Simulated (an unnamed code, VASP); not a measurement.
Given: the input of a run of the unnamed code on Pd.

Contents of input.yaml:

```yaml
crystal:
  lattice:
    - [-1.60372662, 1.60372662, 1.572281]
    - [1.60372662, -1.60372662, 1.572281]
    - [1.60372662, 1.60372662, -1.572281]
  atoms:
    - { symbol: Pd, position: [0.0, 0.0, 0.0] }
kpoints:
  mp_grid: { grid: [12, 12, 12] }
scf:
  occupations: { method: fermi_dirac, width: 0.05 }
hamiltonian:
  xc: pbesol
  pseudopotentials: { kind: all_electron, lapw: { basis_error: 0.001 } }
output:
  forces: true
  stress: true
  eigenvalues: true
```

Potentials or basis: all-electron LAPW, scalar-relativistic.

Run with:

```sh
$ dft run input.yaml --threads 1 --pin off --max-ram 3072MiB --backend cpu --events-out ev --progress --plain --runs-dir out
```

Question: Translate it to VASP 6.6.1. Potentials there: VASP PAW PBE potentials, release 64 (Pd).

Answer: As run (the cutoff follows the program's own potentials):

Contents of INCAR:

```
ALGO = Normal
EDIFF = 1E-6
ENCUT = 500
GGA = PS
GGA_COMPAT = False
ISIF = 2
ISMEAR = -1
LASPH = True
LCHARG = False
LREAL = False
LWAVE = False
NBANDS = 11
NELM = 120
PREC = Accurate
SIGMA = 0.05
```

The input KPOINTS:

```
k-points
0
Gamma
  12 12 12
```

The input POSCAR:

```
Pd
1.0
   -1.6037266200      1.6037266200      1.5722810000
    1.6037266200     -1.6037266200      1.5722810000
    1.6037266200      1.6037266200     -1.5722810000
Pd
1
Direct
    0.0000000000      0.0000000000      0.0000000000
```

Potentials or basis: VASP PAW PBE potentials, release 64 (Pd).

Run with:

```console
$ cat potpaw_PBE.64/Pd/POTCAR > POTCAR
$ mpirun -np 1 vasp_std > vasp.out
```

Both were run:

|  | VASP | unnamed code | unnamed code less VASP |
| --- | --- | --- | --- |
| gap on the k mesh at the Fermi level (eV) | none | none | - |
| pressure (GPa) | -15.2 | -15.1 | +0.11 |
| traceless stress, the component that is largest in VASP (GPa) | -0.57 | -0.58 | -0.011 |

VASP's potentials were made for PBE, not for PBEsol. A gap of «none» marks a metal or a gap that the smearing closes. The unnamed code ran all-electron here, and VASP with PAW potentials.

Run times:

- unnamed code: 18 s of wall time on 1 thread of an Intel Xeon Platinum 8375C (Ice Lake), started by `dft run input.yaml --threads 1 --pin off --max-ram 3072MiB --backend cpu --events-out ev --progress --plain --runs-dir out`.

Each time is that of a single run on a host shared with other jobs, which can slow it. A time includes anything else that the run computed. The unnamed code was a development build. These times show the scale of the cost.
